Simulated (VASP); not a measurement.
# SiGe3 (Cm) in VASP: single point with PBEsol

Aim: the single point of SiGe3 with PBEsol.

All numbers are computed with VASP 6.6.1; they aren't measurements. Logs are shortened: lines on timing, memory, paths and dates and some standing lists are left out, and cuts for length are marked.

**1. The cell of the first run**

It takes space group Cm (No. 8, monoclinic). The conventional cell has a = 13.733 Å, b = 7.928 Å, c = 7.930 Å, α = 90.00°, β = 125.27°, γ = 90.00°. Si (site symmetry 1) has 1 Si at 2.38 Å and 3 Ge at 2.41 to 2.43 Å within 3.1 Å. Si (site symmetry m) has 4 Ge at 2.40 to 2.42 Å within 3.2 Å. Within 3.1 Å of Si (site symmetry m) lie 2 Si at 2.38 Å and 2 Ge at 2.42 Å. Ge (site symmetry m) has 1 Si at 2.42 Å and 3 Ge at 2.44 to 2.46 Å within 3.2 Å. Ge (site symmetry m) has 4 Ge at 2.44 to 2.46 Å within 3.2 Å. Within 3.2 Å of Ge (site symmetry m) lie 1 Si at 2.42 Å and 3 Ge at 2.44 to 2.45 Å. Within 3.2 Å of Ge (site symmetry 1) lie 4 Ge at 2.43 to 2.45 Å. Ge (site symmetry m) has 3 Si at 2.42 to 2.43 Å and 1 Ge at 2.46 Å within 3.2 Å.

**2. Single point, PBEsol**

Input file INCAR:

```
SYSTEM = SiGe3
PREC = Accurate
ENCUT = 520
EDIFF = 1E-7
ISMEAR = 0
SIGMA = 0.01
LREAL = Auto
LASPH = .True.
NELM = 60
ALGO = Normal
ISIF = 2
LWAVE = .False.
LCHARG = .False.
GGA = PS
NBANDS = 106
```

Input file KPOINTS:

```
regular mesh
0
Gamma
  2 2 2
  0 0 0
```

Input file POSCAR:

```
SiGe3
1.0
   -0.0010272392      5.6066493219     -5.6065210522
    5.6056220827      5.6056220827      0.0000000000
    5.6063485853     -0.0007265026     -5.6062203156
Si Ge
4 12
Direct
    0.4986374891      0.0041799906      0.4985657624
    0.4986374891      0.4986167580      0.4985657624
    0.0001253560      0.0000626560      0.4997493319
    0.3777714875      0.3721053653      0.3780177819
    0.0044683337      0.4985814928      0.4983686806
    0.4998373573     -0.0000134422      0.0001895270
    0.4984529716      0.4985264457      0.0044941370
    0.0000768189     -0.0000966956      0.0001472668
    0.0000768189      0.4998726100      0.0001472668
    0.3734394158      0.8735153689      0.3795298463
    0.8719162452      0.3719279265      0.3781975816
    0.8719162452      0.8779582467      0.3781975816
    0.3766342785      0.3764416554      0.8703648069
    0.3766342785      0.8765592593      0.8703648069
    0.8749646437      0.3751278227      0.8747797110
    0.8764107711      0.8766345400      0.8703201489
```

Potentials or basis: VASP PAW PBE potentials, release 64 (Si, Ge_d).

The run is started by

```bash
cat potpaw_PBE.64/Si/POTCAR potpaw_PBE.64/Ge_d/POTCAR > POTCAR
mpirun -np 1 vasp_std > vasp.out
```

OUTCAR:

```text
SYSTEM = SiGe3
   PREC = Accurate
   ENCUT = 520
   EDIFF = 1E-7
   ISMEAR = 0
   LREAL = Auto
   LASPH = .True.
   NELM = 60
   ISIF = 2
   GGA = PS

 ion  position               nearest neighbor table
   1  0.499  0.004  0.499-   4 2.38  14 2.41  12 2.42  10 2.43
   2  0.499  0.499  0.499-   4 2.38  13 2.41  11 2.42  10 2.43
   3  0.000  0.000  0.500-  16 2.40  12 2.41  11 2.41  10 2.42
   4  0.378  0.372  0.378-   1 2.38   2 2.38   5 2.42   7 2.42
   5  0.004  0.499  0.498-   4 2.42  15 2.44  11 2.46  12 2.46
   6  0.500  1.000  0.000-  14 2.44  13 2.44  16 2.44  10 2.46
[... 8 lines left out ...]
  15  0.875  0.375  0.875-   9 2.43   8 2.43   5 2.44   7 2.44
  16  0.876  0.877  0.870-   3 2.40   6 2.44   9 2.44   8 2.44

  LATTYP: Found a base centered monoclinic cell.
 ALAT       =    13.7330771130
 B/A-ratio  =     0.5772593214
 C/A-ratio  =     0.5774399197
 COS(beta)  =    -0.5773779864

  Lattice vectors:

 A1 = (  -0.0007265026,   5.6063485853,   5.6062203156)
 A2 = (  -5.6063485853,   0.0007265026,   5.6062203156)
 A3 = (   5.6073758245,  -5.6073758245,   0.0003007366)

Analysis of symmetry for initial positions (statically):
=====================================================================
 Subroutine PRICEL returns:
 Original cell was already a primitive cell.

 Routine SETGRP: Setting up the symmetry group for a
 base centered monoclinic supercell.

 Subroutine GETGRP returns: Found  2 space group operations
 (whereof  1 operations were pure point group operations)
 out of a pool of  4 trial point group operations.

The static configuration has the point symmetry C_1 .
 The point group associated with its full space group is C_1h.

Analysis of symmetry for dynamics (positions and initial velocities):
=====================================================================
 Subroutine PRICEL returns:
 Original cell was already a primitive cell.

 Routine SETGRP: Setting up the symmetry group for a
 base centered monoclinic supercell.

 Subroutine GETGRP returns: Found  2 space group operations
 (whereof  1 operations were pure point group operations)
 out of a pool of  4 trial point group operations.

The dynamic configuration has the point symmetry C_1 .
 The point group associated with its full space group is C_1h.

 Subroutine INISYM returns: Found  2 space group operations
 (whereof  1 operations are pure point group operations),
 and found     1 'primitive' translations

----------------------------------------------------------------------------------------

                                     Primitive cell

  volume of cell :     352.4482

  direct lattice vectors                    reciprocal lattice vectors
    -0.001027239  5.606649322 -5.606521052    -0.089165878  0.089165878 -0.089179473
     5.605622083  5.605622083  0.000000000     0.089193775  0.089198558  0.089184256
     5.606348585 -0.000726503 -5.606220316     0.089170661 -0.089170661 -0.089189040

  length of vectors
     7.928908877  7.927546775  7.928483538     0.154447681  0.154485416  0.154458728

  position of ions in fractional coordinates (direct lattice)
     0.498637489  0.004179991  0.498565762
     0.498637489  0.498616758  0.498565762
     0.000125356  0.000062656  0.499749332
     0.377771487  0.372105365  0.378017782
     0.004468334  0.498581493  0.498368681
     0.499837357  0.999986558  0.000189527
[... 8 lines left out ...]
     0.874964644  0.375127823  0.874779711
     0.876410771  0.876634540  0.870320149

  ion indices of the primitive-cell ions
   primitive index   ion index
                 1           1
                 2           2
                 3           3
                 4           4
                 5           5
                 6           6
[... 8 lines left out ...]
                15          15
                16          16

----------------------------------------------------------------------------------------

 KPOINTS: regular mesh

Automatic generation of k-mesh.
 Grid dimensions read from file:
 generate k-points for:    2    2    2

 Generating k-lattice:

  Cartesian coordinates                     Fractional coordinates (reciprocal lattice)
    -0.044582939  0.044582939 -0.044589737     0.500000000  0.000000000  0.000000000
     0.044596887  0.044599279  0.044592128     0.000000000  0.500000000  0.000000000
     0.044585331 -0.044585331 -0.044594520    -0.000000000  0.000000000  0.500000000

  Length of vectors
     0.077223840  0.077242708  0.077229364

  Shift w.r.t. Gamma in fractional coordinates (k-lattice)
     0.000000000  0.000000000  0.000000000

 Subroutine IBZKPT returns following result:
 ===========================================

 Found      6 irreducible k-points:

 Following reciprocal coordinates:
            Coordinates               Weight
  0.000000  0.000000  0.000000      1.000000
  0.500000  0.000000 -0.000000      1.000000
 -0.000000  0.500000  0.000000      2.000000
  0.500000  0.500000  0.000000      2.000000
  0.000000  0.000000  0.500000      1.000000
  0.500000  0.000000  0.500000      1.000000
   k-points           NKPTS =      6   k-points in BZ     NKDIM =      6   number of bands    NBANDS=    106
   number of dos      NEDOS =    301   number of ions     NIONS =     16
   total plane-waves  NPLWV = 216000
   dimension x,y,z NGX =    60 NGY =   60 NGZ =   60
   dimension x,y,z NGXF=   120 NGYF=  120 NGZF=  120
   ions per type =               4  12
   NGX,Y,Z   is equivalent  to a cutoff of  12.58, 12.58, 12.58 a.u.
   NGXF,Y,Z  is equivalent  to a cutoff of  25.16, 25.16, 25.16 a.u.
 SYSTEM =  SiGe3
   PREC   = accura    normal or accurate (medium, high low for compatibility)
   ISTART =      0    job   : 0-new  1-cont  2-samecut
   ICHARG =      2    charge: 1-file 2-atom 10-const
   ISPIN  =      1    spin polarized calculation?
   LNONCOLLINEAR =      F non collinear calculations
   LSORBIT =      F    spin-orbit coupling
   LASPH  =      T    aspherical Exc in radial PAW
   ENCUT  =  520.0 eV  38.22 Ry    6.18 a.u.  14.74 14.74 14.74*2*pi/ulx,y,z
   NELM   =     60;   NELMIN=  2; NELMDL= -5     # of ELM steps
   EDIFF  = 0.1E-06   stopping-criterion for ELM
   LREAL  =      T    real-space projection
   EDIFFG = 0.1E-05   stopping-criterion for IOM
   NSW    =      0    number of steps for IOM
   IBRION =     -1    ionic relax: 0-MD 1-quasi-New 2-CG
   NFREE  =      0    steps in history (QN), initial steepest desc. (CG)
   ISIF   =      2    stress and relaxation
   ISYM   =      2    0-nonsym 1-usesym 2-fastsym
   POTIM  = 0.5000    time-step for ionic-motion
   TEBEG  =    0.0;   TEEND  =   0.0 temperature during run
   PSTRESS=    0.0 pullay stress
   NELECT =     184.0000    total number of electrons
   NUPDOWN=      -1.0000    fix difference up-down
   EMIN   =  10.00;   EMAX   =-10.00  energy-range for DOS
   EFERMI =   0.00;   METHOD = LEGACY
   ISMEAR =     0;   SIGMA  =   0.01  broadening in eV -4-tet -1-fermi 0-gaus
   EFERMI_NEDOS =   21; number of points for ismear=-14 and -15
   IALGO  =     38    algorithm
   IMIX   =      4    mixing-type and parameters
     AMIX     =   0.40;   BMIX     =  1.00
     AMIX_MAG =   1.60;   BMIX_MAG =  1.00
  volume/ion in A,a.u.               =      22.03       148.65
  Fermi-wavevector in a.u.,A,eV,Ry     =   1.318203  2.491043 23.642293  1.737660
  Thomas-Fermi vector in A             =   2.448190
   LORBIT       =      0    0 simple, 1 ext, 2 COOP (PROOUT), +10 PAW based schemes
   GGA     = PS    functional components
   LHFCALC =     F    Hartree Fock is set to
   AEXX    =    0.0000 exact exchange contribution
   IVDW    =     0    specifies the selected vdW correction
   LEPSILON=     F    determine dielectric tensor
   LRPA    =     F    only Hartree local field effects (RPA)
 non-spin polarized calculation
 Gauss-broadening in eV      SIGMA  =   0.01
  energy-cutoff  :      520.00
  volume of cell :      352.45
 maximum number of plane-waves:      9528
 NGX is ok and might be reduce to    60
   NGX = 29   NGY = 29   NGZ = 29

 number of electron     184.0000044 magnetization

 Free energy of the ion-electron system (eV)
  ---------------------------------------------------
  ext. energy  EPLUGINS =         0.00000000
  ---------------------------------------------------
  free energy    TOTEN  =       -80.11931684 eV

  energy without entropy =      -80.11931684  energy(sigma->0) =      -80.11931684

 E-fermi :   5.1607     XC(G=0):  -9.9662

 val. band max:        5.1141681543   @ k =   0.0000   0.0000   0.0000
 cond. band min:       5.2756646257   @ k =   0.0000   0.0000   0.0000
 fundamental gap:      0.1614964714
 Fermi energy:         5.1606565655

 k-point     1 :       0.0000    0.0000    0.0000
  band No.  band energies     occupation
      1     -19.5401      2.00000
      2     -19.5370      2.00000
      3     -19.5359      2.00000
      4     -19.5334      2.00000
      5     -19.5324      2.00000
      6     -19.5302      2.00000
[... 96 lines left out ...]
    103       6.0935      0.00000
    104       7.5535      0.00000

 k-point     2 :       0.5000    0.0000   -0.0000
  band No.  band energies     occupation
      1     -19.5486      2.00000
      2     -19.5486      2.00000
      3     -19.5385      2.00000
      4     -19.5362      2.00000
      5     -19.5346      2.00000
      6     -19.5334      2.00000
[... 96 lines left out ...]
    103       8.7510      0.00000
    104       8.7568      0.00000

 k-point     3 :      -0.0000    0.5000    0.0000
  band No.  band energies     occupation
      1     -19.5511      2.00000
      2     -19.5489      2.00000
      3     -19.5462      2.00000
      4     -19.5383      2.00000
      5     -19.5335      2.00000
      6     -19.5303      2.00000
[... 96 lines left out ...]
    103       8.6598      0.00000
    104       8.6891      0.00000

 k-point     4 :       0.5000    0.5000    0.0000
  band No.  band energies     occupation
      1     -19.5501      2.00000
      2     -19.5481      2.00000
      3     -19.5462      2.00000
      4     -19.5391      2.00000
      5     -19.5334      2.00000
      6     -19.5309      2.00000
[... 96 lines left out ...]
    103       9.3713      0.00000
    104       9.4442      0.00000

 k-point     5 :       0.0000    0.0000    0.5000
  band No.  band energies     occupation
      1     -19.5487      2.00000
      2     -19.5463      2.00000
      3     -19.5371      2.00000
      4     -19.5362      2.00000
      5     -19.5331      2.00000
      6     -19.5295      2.00000
[... 96 lines left out ...]
    103       8.8604      0.00000
    104       8.8618      0.00000

 k-point     6 :       0.5000    0.0000    0.5000
  band No.  band energies     occupation
      1     -19.5492      2.00000
      2     -19.5489      2.00000
      3     -19.5476      2.00000
      4     -19.5475      2.00000
      5     -19.5347      2.00000
      6     -19.5334      2.00000
[... 96 lines left out ...]
    103       9.4419      0.00000
    104       9.4767      0.00000
 [bands above 104 left out]

------------------------ aborting loop because EDIFF is reached ----------------------------------------

  FORCE on cell =-STRESS in cart. coord.  units (eV):
  Direction    XX          YY          ZZ          XY          YZ          ZX
  --------------------------------------------------------------------------------------
  -------------------------------------------------------------------------------------
  Total        0.1879395      0.1879395      0.1757808     -0.0054776     -0.0391372      0.0391374
  in kB        0.8543452      0.8543452      0.7990735     -0.0249004     -0.1779118      0.1779129
  external PRESSURE =       0.8359213 kB  Pullay stress =       0.0000000 kB

 VOLUME and BASIS-vectors are now :
 -----------------------------------------------------------------------------
  energy-cutoff  :      520.00
  volume of cell :      352.45
      direct lattice vectors                 reciprocal lattice vectors
    -0.001027239  5.606649322 -5.606521052    -0.089165878  0.089165878 -0.089179473
     5.605622083  5.605622083  0.000000000     0.089193775  0.089198558  0.089184256
     5.606348585 -0.000726503 -5.606220316     0.089170661 -0.089170661 -0.089189040

 POSITION                                       TOTAL-FORCE (eV/Angst)
 -----------------------------------------------------------------------------------
      2.81805      2.81875     -5.59069         0.015323     -0.002730     -0.018508
      5.58968      5.59038     -5.59069         0.002730     -0.015323     -0.018508
      2.80212      0.00069     -2.80241         0.014179     -0.014179     -0.009252
      4.20479      4.20364     -4.23723        -0.000567      0.000567      0.020356
      5.58888      2.81955     -2.81902         0.011580     -0.011580     -0.043756
      5.60610      8.40796     -2.80341        -0.023002      0.023002      0.023227
[... 8 lines left out ...]
      7.00625      7.00781     -9.80972         0.006149     -0.006149     -0.022530
      9.79250      9.82718     -9.79282        -0.014613      0.014613      0.004887
 -----------------------------------------------------------------------------------
    total drift:                                0.000378     -0.000372      0.004538

  FREE ENERGIE OF THE ION-ELECTRON SYSTEM (eV)
  ---------------------------------------------------
  free  energy   TOTEN  =       -80.1193168382 eV

  energy  without entropy=      -80.1193168382  energy(sigma->0) =      -80.11931684
```

Wall time 23 min (1 thread of AMD EPYC, shared host); peak memory 0.51 GiB.

What came out:

```
Free energy            : -80.1193 eV
Pressure               : 0.1 GPa
Largest force          : 0.047 eV/Å
Band gap on the k mesh : 0.16 eV
```

Forces in eV/Å, atoms in the order of the input:
```
Si   0.015 -0.003 -0.019
Si   0.003 -0.015 -0.019
Si   0.014 -0.014 -0.009
Si  -0.001  0.001  0.020
Ge   0.012 -0.012 -0.044
Ge  -0.023  0.023  0.023
Ge  -0.014  0.014 -0.018
Ge  -0.007  0.029  0.026
Ge  -0.029  0.007  0.026
Ge   0.019 -0.019  0.017
Ge  -0.030 -0.027 -0.001
Ge   0.027  0.030 -0.001
Ge   0.006 -0.017  0.007
Ge   0.017 -0.006  0.007
Ge   0.006 -0.006 -0.023
Ge  -0.015  0.015  0.005
```

Caveat: the k points lie up to 0.49 Å⁻¹ apart; semilocal functionals underestimate gaps, and a narrow one can read as zero; the PAW data sets were made with another functional, which shifts forces and pressure a little.
